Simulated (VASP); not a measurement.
Input of a VASP 6.6.1 run:

File INCAR:

```
ALGO = Normal
DIPOL = 0.5 0.5 0.294
EDIFF = 1E-6
ENCUT = 520
GGA = RE
GGA_COMPAT = F
IDIPOL = 3
ISIF = 2
ISMEAR = 0
IVDW = 12
LASPH = T
LCHARG = F
LDIPOL = T
LREAL = F
LWAVE = F
NBANDS = 16
NELM = 120
NELMDL = -8
PREC = Accurate
SIGMA = 0.03
```

The input KPOINTS:

```
k-points
0
Gamma
  12 12 1
```

Contents of POSCAR:

```
GaN
1.0
    3.2169218076      0.0000000000      0.0000000000
   -1.6084609038      2.7859360073      0.0000000000
    0.0000000000      0.0000000000     23.8000000000
Ga N
1 1
Direct
    0.3333333333      0.6666666667      0.2941176471
    0.6666666667      0.3333333333      0.2941176471
```

Potentials or basis: VASP PAW PBE potentials, release 64 (Ga_d, N).

Command:

```sh
$ cat potpaw_PBE.64/Ga_d/POTCAR potpaw_PBE.64/N/POTCAR > POTCAR
$ mpirun -np 1 vasp_std > vasp.out
```

(1) Estimate the band gap on the k mesh.

(2) Estimate the dispersion energy per atom.

## Answers

(1) 2.19 eV (least direct gap 2.49 eV).

(2) -0.179 eV.

The revPBE+D3(BJ) single point behind this (2 atoms in its input) took 1.8 min of wall time on one MPI rank of Intel Xeon Platinum 8375C (Ice Lake). The host was shared with other jobs, which can slow a run.
